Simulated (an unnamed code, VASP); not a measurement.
One calculation of CdS, two programs

```xyz
2
Lattice="4.2612 0.0000 0.0000 -2.1306 3.6903 0.0000 0.0000 0.0000 5.8042" Properties=species:S:1:pos:R:3 pbc="T T T"
Cd    0.0000    0.0000    2.5695
S     2.1306    1.2301    2.5208
```

Alike in both runs: functional LDA; k mesh 5 × 5 × 4; occupations fermi-dirac, width 0.05 eV; non-collinear spin, spin-orbit coupling.

|  | VASP | unnamed code |
| --- | --- | --- |
| version | VASP 6.6.1 | unnamed code |
| potentials or method | VASP PAW LDA potentials, release 64 (Cd_sv_GW, S) | unnamed-code PAW |
| plane-wave cutoff (eV) | 630 | 420 |
| valence electrons in the cell | 26 | 26 |
| task | single point | band structure |

|  | VASP | unnamed code | unnamed code less VASP |
| --- | --- | --- | --- |
| pressure (GPa) | -2.5 | -2.5 | 0.00 |
| traceless stress, the component that is largest in VASP (GPa) | 2.35 | 2.43 | +0.081 |
| rms of the force components (eV/Å) | 0.014 | 0.015 | +0.0005 |

LDA's correlation is that of Perdew and Zunger in VASP and of Perdew and Wang (1992) in the unnamed code. Atom by atom the forces differ by 0.000 eV/Å (rms over components).

Run times:

|  | VASP | unnamed code |
| --- | --- | --- |
| wall time | not given | 25 s |
| run on | 1 core | 2 threads |
| processor | AMD EPYC 7R13 (Zen 3) | Arm Neoverse V1 |
| launch command | `mpirun -np 1 vasp_ncl > vasp.out` | `dft run input.yaml --threads 2 --pin off --max-ram 5632MiB --backend cpu --events-out ev --progress --plain --runs-dir out` |

Each run was timed once on a shared host, so it is rough. A time includes anything else that the run computed. The unnamed code was a development build.
